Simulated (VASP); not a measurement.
A run of VASP 6.6.1 is set up as follows.

Contents of INCAR:

```
SYSTEM = TaSi2
  ALGO = Normal
  EDIFF = 1E-8
  ENCUT = 520
  GGA = PE
  ISIF = 2
  ISMEAR = -1
  LASPH = .TRUE.
  LCHARG = .FALSE.
  LEFG = .TRUE.
  LREAL = .FALSE.
  LWAVE = .FALSE.
  NBANDS = 38
  NELM = 60
  PREC = Accurate
  SIGMA = 0.05
```

Contents of KPOINTS:

```
k-points
0
G
  11 11 7
  0 0 0
```

The input POSCAR:

```
TaSi2
1.0
    4.7839004637      0.0000000000      0.0000000000
   -2.3919502318      4.1429793307      0.0000000000
    0.0000000000      0.0000000000      6.5700000000
Ta Si
3 6
Direct
    0.5000000000      0.0000000000      0.0000000000
    0.5000000000      0.5000000000      0.6666666667
    0.0000000000      0.5000000000      0.3333333333
    0.1589700000      0.3179400000      0.0000000000
    0.8410300000      0.1589700000      0.6666666667
    0.6820600000      0.8410300000      0.3333333333
    0.8410300000      0.6820600000      0.0000000000
    0.1589700000      0.8410300000      0.6666666667
    0.3179400000      0.1589700000      0.3333333333
```

Potentials or basis: VASP PAW PBE potentials, release 64 (Ta_pv, Si).

Run with:

```console
$ cat potpaw_PBE.64/Ta_pv/POTCAR potpaw_PBE.64/Si/POTCAR > POTCAR
$ mpirun -np 1 vasp_std > vasp.out
```

(1) Predict the band gap on the k mesh.

(2) Predict the pressure.

## Answers

(1) zero (an odd number of electrons rules out a gap without spin polarisation).

(2) 2.6 GPa.

Caveat: without QUAD_EFG the Cq values of the log hold for a quadrupole moment of 1 mb, not for the nuclei; spin-orbit coupling is left out, which moves the levels of the heavy elements; an odd number of electrons without spin polarisation forces a metal; a magnetic or distorted state may lie lower.

The VASP run behind this (9 atoms in its input) took 2.6 min (wall time) on one MPI rank of Intel Xeon 6975P-C (Granite Rapids). The host was shared with other jobs, which can slow a run.
